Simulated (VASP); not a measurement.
# AlN in VASP: single point with PBE+D3(BJ)

Aim: the single point of AlN with PBE+D3(BJ).

Everything below comes from runs of VASP 6.6.1. Logs are shortened: lines on timing, memory, paths and dates and some standing lists are left out, and cuts for length are marked.

### 1 The cell of the first run

The cell holds a slab with vacuum, 24 atoms: a = 4.978 Å, b = 5.385 Å, c = 21.772 Å, α = 90.00°, β = 90.00°, γ = 90.00°.

### 2 Single point, PBE+D3(BJ)

The input, INCAR:

```
SYSTEM = AlN
PREC = Accurate ; ENCUT = 520
EDIFF = 1E-6 ; ISMEAR = 0
SIGMA = 0.03 ; LREAL = .False.
LASPH = .True. ; NELM = 120
ALGO = Normal ; ISIF = 2
LWAVE = .False. ; LCHARG = .False.
LDIPOL = .True. ; IDIPOL = 3
DIPOL = 0.5 0.5 0.500 ; GGA = PE
IVDW = 12 ; NBANDS = 66
GGA_COMPAT = .False. ; NELMDL = -8
```

The input, KPOINTS:

```
Automatic mesh
0
Gamma
  4 4 1
  0 0 0
```

The input, POSCAR:

```
AlN
1.0
    4.9781719082      0.0000000000      0.0000000000
    0.0000000000      5.3847006221      0.0000000000
    0.0000000000      0.0000000000     21.7721459009
Al N
12 12
Direct
   -0.0151980432      0.6364959720      0.3297516236
    0.4848019568      0.3635040280      0.3297516236
    0.0059958073      0.1644710162      0.3904621980
    0.5059958073      0.8355289838      0.3904621980
    0.0040739935      0.6654368364      0.4649745945
    0.5040739935      0.3345631636      0.4649745945
    0.0040740070      0.1654368357      0.5350254051
    0.5040740070      0.8345631643      0.5350254051
    0.0059958539      0.6644710410      0.6095378022
    0.5059958539      0.3355289590      0.6095378022
   -0.0151978593      0.1364960457      0.6702483866
    0.4848021407      0.8635039543      0.6702483866
    0.6284014585      0.6690465439      0.3209857305
    0.1284014585      0.3309534561      0.3209857305
    0.6241501378      0.1672438764      0.3924911231
    0.1241501378      0.8327561236      0.3924911231
    0.6215764126      0.6687380195      0.4638908561
    0.1215764126      0.3312619805      0.4638908561
    0.6215764339      0.1687380105      0.5361091405
    0.1215764339      0.8312619895      0.5361091405
    0.6241502125      0.6672438366      0.6075088697
    0.1241502125      0.3327561634      0.6075088697
    0.6284015853      0.1690465302      0.6790142701
    0.1284015853      0.8309534698      0.6790142701
```

Potentials or basis: VASP PAW PBE potentials, release 64 (Al, N).

On the command line:

```bash
cat potpaw_PBE.64/Al/POTCAR potpaw_PBE.64/N/POTCAR > POTCAR
mpirun -np 1 vasp_std > vasp.out
```

OUTCAR:

```text
SYSTEM = AlN
   PREC = Accurate
   ENCUT = 520
   EDIFF = 1E-6
   ISMEAR = 0
   LREAL = .False.
   LASPH = .True.
   NELM = 120
   ISIF = 2
   GGA = PE
   IVDW = 12
   NELMDL = -8
 IVDW          = 12

 ion  position               nearest neighbor table
   1  0.985  0.636  0.330-  13 1.79  14 1.80  16 1.86   3 2.87   2 2.89   2 2.89   4 2.93   5 2.95
                             4 3.10   3 3.14
   2  0.485  0.364  0.330-  14 1.79  13 1.80  15 1.86   4 2.87   1 2.89   1 2.89   3 2.93   6 2.95
                             3 3.10   4 3.14
   3  0.006  0.164  0.390-  14 1.86  16 1.88  15 1.90  18 1.92   1 2.87   2 2.93   4 3.05   4 3.05
                             6 3.10   2 3.10   6 3.12   1 3.14   5 3.14   7 3.15   5 3.15
   4  0.506  0.836  0.390-  13 1.86  15 1.88  16 1.90  17 1.92   2 2.87   1 2.93   3 3.05   3 3.05
                             5 3.10   1 3.10   5 3.12   2 3.14   6 3.14   8 3.15   6 3.15
   5  0.004  0.665  0.465-  20 1.88  18 1.89  17 1.90  16 1.91   1 2.95   8 3.06   8 3.06   6 3.06
                             6 3.06   7 3.09   7 3.09   4 3.10   4 3.12   3 3.14   9 3.15   3 3.15
   6  0.504  0.335  0.465-  19 1.88  17 1.89  18 1.90  15 1.91   2 2.95   7 3.06   7 3.06   5 3.06
                             5 3.06   8 3.09   8 3.09   3 3.10   3 3.12   4 3.14  10 3.15   4 3.15
   7  0.004  0.165  0.535-  18 1.88  20 1.89  19 1.90  22 1.91  11 2.95   6 3.06   6 3.06   8 3.06
                             8 3.06   5 3.09   5 3.09  10 3.10  10 3.12   9 3.14   3 3.15   9 3.15
   8  0.504  0.835  0.535-  17 1.88  19 1.89  20 1.90  21 1.91  12 2.95   5 3.06   5 3.06   7 3.06
                             7 3.06   6 3.09   6 3.09   9 3.10   9 3.12  10 3.14   4 3.15  10 3.15
   9  0.006  0.664  0.610-  24 1.86  22 1.88  21 1.90  20 1.92  11 2.87  12 2.93  10 3.05  10 3.05
[... 5 lines left out ...]
  12  0.485  0.864  0.670-  24 1.79  23 1.80  21 1.86  10 2.87  11 2.89  11 2.89   9 2.93   8 2.95
                             9 3.10  10 3.14
  13  0.628  0.669  0.321-   1 1.79   2 1.80   4 1.86
  14  0.128  0.331  0.321-   2 1.79   1 1.80   3 1.86
  15  0.624  0.167  0.392-   2 1.86   4 1.88   3 1.90   6 1.91
  16  0.124  0.833  0.392-   1 1.86   3 1.88   4 1.90   5 1.91
  17  0.622  0.669  0.464-   8 1.88   6 1.89   5 1.90   4 1.92
  18  0.122  0.331  0.464-   7 1.88   5 1.89   6 1.90   3 1.92
  19  0.622  0.169  0.536-   6 1.88   8 1.89   7 1.90  10 1.92
  20  0.122  0.831  0.536-   5 1.88   7 1.89   8 1.90   9 1.92
  21  0.624  0.667  0.608-  12 1.86  10 1.88   9 1.90   8 1.91
  22  0.124  0.333  0.608-  11 1.86   9 1.88  10 1.90   7 1.91
  23  0.628  0.169  0.679-  11 1.79  12 1.80  10 1.86
  24  0.128  0.831  0.679-  12 1.79  11 1.80   9 1.86

  LATTYP: Found a simple orthorhombic cell.
 ALAT       =     4.9781719082
 B/A-ratio  =     1.0816622490
 C/A-ratio  =     4.3735223095

  Lattice vectors:

 A1 = (   4.9781719082,   0.0000000000,   0.0000000000)
 A2 = (   0.0000000000,   5.3847006221,   0.0000000000)
 A3 = (   0.0000000000,   0.0000000000,  21.7721459009)

Analysis of symmetry for initial positions (statically):
=====================================================================
 Subroutine PRICEL returns:
 Original cell was already a primitive cell.

 Routine SETGRP: Setting up the symmetry group for a
 simple orthorhombic supercell.

 Subroutine GETGRP returns: Found  4 space group operations
 (whereof  1 operations were pure point group operations)
 out of a pool of  8 trial point group operations.

The static configuration has the point symmetry C_1 .
 The point group associated with its full space group is C_2v.

Analysis of symmetry for dynamics (positions and initial velocities):
=====================================================================
 Subroutine PRICEL returns:
 Original cell was already a primitive cell.

 Routine SETGRP: Setting up the symmetry group for a
 simple orthorhombic supercell.

 Subroutine GETGRP returns: Found  4 space group operations
 (whereof  1 operations were pure point group operations)
 out of a pool of  8 trial point group operations.

The dynamic configuration has the point symmetry C_1 .
 The point group associated with its full space group is C_2v.

 Subroutine INISYM returns: Found  4 space group operations
 (whereof  1 operations are pure point group operations),
 and found     1 'primitive' translations

----------------------------------------------------------------------------------------

                                     Primitive cell

  volume of cell :     583.6234

  direct lattice vectors                    reciprocal lattice vectors
     4.978171908  0.000000000  0.000000000     0.200876952  0.000000000  0.000000000
     0.000000000  5.384700622  0.000000000     0.000000000  0.185711346  0.000000000
     0.000000000  0.000000000 21.772145901     0.000000000  0.000000000  0.045930245

  length of vectors
     4.978171908  5.384700622 21.772145901     0.200876952  0.185711346  0.045930245

  position of ions in fractional coordinates (direct lattice)
     0.984801957  0.636495972  0.329751624
     0.484801957  0.363504028  0.329751624
     0.005995807  0.164471016  0.390462198
     0.505995807  0.835528984  0.390462198
     0.004073994  0.665436836  0.464974594
     0.504073994  0.334563164  0.464974594
[... 16 lines left out ...]
     0.628401585  0.169046530  0.679014270
     0.128401585  0.830953470  0.679014270

  ion indices of the primitive-cell ions
   primitive index   ion index
                 1           1
                 2           2
                 3           3
                 4           4
                 5           5
                 6           6
[... 16 lines left out ...]
                23          23
                24          24

----------------------------------------------------------------------------------------

 KPOINTS: Automatic mesh

Automatic generation of k-mesh.
 Grid dimensions read from file:
 generate k-points for:    4    4    1

 Generating k-lattice:

  Cartesian coordinates                     Fractional coordinates (reciprocal lattice)
     0.050219238  0.000000000  0.000000000     0.250000000  0.000000000  0.000000000
     0.000000000  0.046427836  0.000000000     0.000000000  0.250000000  0.000000000
     0.000000000  0.000000000  0.045930245     0.000000000  0.000000000  1.000000000

  Length of vectors
     0.050219238  0.046427836  0.045930245

  Shift w.r.t. Gamma in fractional coordinates (k-lattice)
     0.000000000  0.000000000  0.000000000

 Subroutine IBZKPT returns following result:
 ===========================================

 Found      9 irreducible k-points:

 Following reciprocal coordinates:
            Coordinates               Weight
  0.000000  0.000000  0.000000      1.000000
  0.250000  0.000000  0.000000      2.000000
  0.500000  0.000000  0.000000      1.000000
  0.000000  0.250000  0.000000      2.000000
  0.250000  0.250000  0.000000      4.000000
  0.500000  0.250000  0.000000      2.000000
  0.000000  0.500000  0.000000      1.000000
  0.250000  0.500000  0.000000      2.000000
  0.500000  0.500000  0.000000      1.000000
   k-points           NKPTS =      9   k-points in BZ     NKDIM =      9   number of bands    NBANDS=     66
   number of dos      NEDOS =    301   number of ions     NIONS =     24
   total plane-waves  NPLWV = 259200
   dimension x,y,z NGX =    40 NGY =   40 NGZ =  162
   dimension x,y,z NGXF=    80 NGYF=   80 NGZF=  324
   ions per type =              12  12
   NGX,Y,Z   is equivalent  to a cutoff of  13.36, 12.35, 12.37 a.u.
   NGXF,Y,Z  is equivalent  to a cutoff of  26.72, 24.70, 24.74 a.u.
 SYSTEM =  AlN
   PREC   = accura    normal or accurate (medium, high low for compatibility)
   ISTART =      0    job   : 0-new  1-cont  2-samecut
   ICHARG =      2    charge: 1-file 2-atom 10-const
   ISPIN  =      1    spin polarized calculation?
   LNONCOLLINEAR =      F non collinear calculations
   LSORBIT =      F    spin-orbit coupling
   LASPH  =      T    aspherical Exc in radial PAW
   ENCUT  =  520.0 eV  38.22 Ry    6.18 a.u.   9.26 10.01 40.48*2*pi/ulx,y,z
   NELM   =    120;   NELMIN=  2; NELMDL= -8     # of ELM steps
   EDIFF  = 0.1E-05   stopping-criterion for ELM
   LREAL  =      F    real-space projection
   EDIFFG = 0.1E-04   stopping-criterion for IOM
   NSW    =      0    number of steps for IOM
   IBRION =     -1    ionic relax: 0-MD 1-quasi-New 2-CG
   NFREE  =      0    steps in history (QN), initial steepest desc. (CG)
   ISIF   =      2    stress and relaxation
   ISYM   =      2    0-nonsym 1-usesym 2-fastsym
   POTIM  = 0.5000    time-step for ionic-motion
   TEBEG  =    0.0;   TEEND  =   0.0 temperature during run
   PSTRESS=    0.0 pullay stress
   NELECT =      96.0000    total number of electrons
   NUPDOWN=      -1.0000    fix difference up-down
   EMIN   =  10.00;   EMAX   =-10.00  energy-range for DOS
   EFERMI =   0.00;   METHOD = LEGACY
   ISMEAR =     0;   SIGMA  =   0.03  broadening in eV -4-tet -1-fermi 0-gaus
   EFERMI_NEDOS =   21; number of points for ismear=-14 and -15
   IALGO  =     38    algorithm
   IMIX   =      4    mixing-type and parameters
     AMIX     =   0.40;   BMIX     =  1.00
     AMIX_MAG =   1.60;   BMIX_MAG =  1.00
  volume/ion in A,a.u.               =      24.32       164.10
  Fermi-wavevector in a.u.,A,eV,Ry     =   0.896990  1.695066 10.947130  0.804591
  Thomas-Fermi vector in A             =   2.019518
   LORBIT       =      0    0 simple, 1 ext, 2 COOP (PROOUT), +10 PAW based schemes
   GGA     = PE    functional components
   LHFCALC =     F    Hartree Fock is set to
   AEXX    =    0.0000 exact exchange contribution
   IVDW    =    12    specifies the selected vdW correction
   LEPSILON=     F    determine dielectric tensor
   LRPA    =     F    only Hartree local field effects (RPA)
 non-spin polarized calculation
 Gauss-broadening in eV      SIGMA  =   0.03
  energy-cutoff  :      520.00
  volume of cell :      583.62
 maximum number of plane-waves:     15764
 NGX is ok and might be reduce to    40
   NGX = 19   NGY = 21   NGZ = 81

 dipolmoment           0.000000      0.000000     -0.000000 electrons x Angstroem

 number of electron      96.0000005 magnetization

 dipolmoment           0.000000      0.000000      0.000011 electrons x Angstroem

 Free energy of the ion-electron system (eV)
  ---------------------------------------------------
  ext. energy  EPLUGINS =         0.00000000
  ---------------------------------------------------
  free energy    TOTEN  =      -171.05350137 eV

  energy without entropy =     -171.05350137  energy(sigma->0) =     -171.05350137

 E-fermi :  -0.4483     XC(G=0):  -5.4048

 val. band max:       -0.6507116123   @ k =   0.0000   0.0000   0.0000
 cond. band min:       2.3816625484   @ k =   0.0000   0.0000   0.0000
 fundamental gap:      3.0323741607
 Fermi energy:        -0.4483258126

 k-point     1 :       0.0000    0.0000    0.0000
  band No.  band energies     occupation
      1     -15.7885      2.00000
      2     -15.2126      2.00000
      3     -14.2772      2.00000
      4     -13.9207      2.00000
      5     -13.7936      2.00000
      6     -13.5218      2.00000
[... 556 lines left out ...]
     59       5.6401      0.00000
     60       5.6401      0.00000
 [bands above 60 left out]

------------------------ aborting loop because EDIFF is reached ----------------------------------------

 vacuum level on the upper side and lower side of the slab       (xc-potential included)        -0.134        -0.135

 Edisp (eV)   -5.00896

 E8    (eV) :    -2.0168

  FORCE on cell =-STRESS in cart. coord.  units (eV):
  Direction    XX          YY          ZZ          XY          YZ          ZX
  --------------------------------------------------------------------------------------
  -------------------------------------------------------------------------------------
  Total       2.62001     2.60947    -0.27464     0.00000     0.00000     0.00000
  in kB       7.19253     7.16357    -0.75395     0.00000     0.00000     0.00000
  external pressure =        4.53 kB  Pullay stress =        0.00 kB

 VOLUME and BASIS-vectors are now :
 -----------------------------------------------------------------------------
  energy-cutoff  :      520.00
  volume of cell :      583.62
      direct lattice vectors                 reciprocal lattice vectors
     4.978171908  0.000000000  0.000000000     0.200876952  0.000000000  0.000000000
     0.000000000  5.384700622  0.000000000     0.000000000  0.185711346  0.000000000
     0.000000000  0.000000000 21.772145901     0.000000000  0.000000000  0.045930245

 POSITION                                       TOTAL-FORCE (eV/Angst)
 -----------------------------------------------------------------------------------
      4.90251      3.42734      7.17940        -0.002711      0.001740     -0.001510
      2.41343      1.95736      7.17940        -0.002711     -0.001740     -0.001510
      0.02985      0.88563      8.50120        -0.003763      0.000243     -0.014712
      2.51893      4.49907      8.50120        -0.003763     -0.000243     -0.014712
      0.02028      3.58318     10.12349         0.001420      0.006827     -0.012396
      2.50937      1.80152     10.12349         0.001420     -0.006827     -0.012396
[... 16 lines left out ...]
      3.12829      0.91026     14.78360        -0.006999      0.011174     -0.006708
      0.63921      4.47444     14.78360        -0.006999     -0.011174     -0.006708
 -----------------------------------------------------------------------------------
    total drift:                               -0.001532      0.000263      0.001883

  FREE ENERGIE OF THE ION-ELECTRON SYSTEM (eV)
  ---------------------------------------------------
  free  energy   TOTEN  =      -176.0624637840 eV

  energy  without entropy=     -176.0624637840  energy(sigma->0) =     -176.06246378

 vacuum level on the upper side and lower side of the slab         5.105         5.105
```

Wall time 17 min (1 thread of Oxide Virtual Turin-like, shared host); peak memory 0.63 GiB.

Results:

- Free energy: -176.0625 eV
- Largest force: 0.020 eV/Å
- Band gap on the k mesh: 3.03 eV
- Dispersion energy per atom: -0.209 eV

Forces in eV/Å, atoms in the order of the input:
```
Al  -0.003  0.002 -0.002
Al  -0.003 -0.002 -0.002
Al  -0.004  0.000 -0.015
Al  -0.004  0.000 -0.015
Al   0.001  0.007 -0.012
Al   0.001 -0.007 -0.012
Al   0.001  0.007  0.012
Al   0.001 -0.007  0.012
Al  -0.004  0.000  0.015
Al  -0.004  0.000  0.015
Al  -0.003  0.002  0.002
Al  -0.003 -0.002  0.002
N   -0.007  0.011  0.007
N   -0.007 -0.011  0.007
N    0.008 -0.010  0.015
N    0.008  0.010  0.015
N    0.004  0.000  0.015
N    0.004  0.000  0.015
N    0.004  0.000 -0.015
N    0.004  0.000 -0.015
N    0.008 -0.010 -0.015
N    0.008  0.010 -0.015
N   -0.007  0.011 -0.007
N   -0.007 -0.011 -0.007
```
